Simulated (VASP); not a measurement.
Runs of VASP 6.6.1 on Fe3Co. The structure is that of space group P4/mmm (No. 123), or close to it. The cells are those of the table. 

```tsv
cell	gap on the mesh (eV)	pressure (GPa)	moment (μB)
a = 4.043, b = 4.043, c = 2.664 Å, 4 atoms	none	-7.6	8.68
a = 4.109, b = 4.109, c = 2.894 Å, 4 atoms	none	(b)	9.29
a = 3.782, b = 3.782, c = 2.618 Å, 4 atoms	none	32.2	7.01
a = 3.848, b = 3.848, c = 2.894 Å, 4 atoms	none	-4.3	(a)
```

Alike in all rows: task single point; level LDA; potentials or basis VASP PAW LDA potentials, release 64 (Fe, Co); spin collinear, ferromagnetic start; k mesh 10 × 10 × 14; cutoff (eV) 520; smearing gaussian 0.15 eV.

Fill in the values left out.

(a) 8.57; (b) -25.3.

Caveats: the stress differs along the axes, from -11 to -1 GPa (at least some runs); the cell stands under tension (at least some runs); the cell stands under pressure (at least some runs); the stress differs along the axes, from -10 to -2 GPa (at least some runs).

A gap of «none» marks levels without a gap at the run's occupations.

Time and hardware: 4 timed runs behind this (LDA single point; inputs of 4 atoms) took 9.6 to 12 min of wall time each, on one MPI rank of Intel Xeon (Emerald Rapids) or Intel Xeon 8481C. Launch command: `mpirun -np 1 vasp_std > vasp.out`. The hosts were shared, so the times are rough.
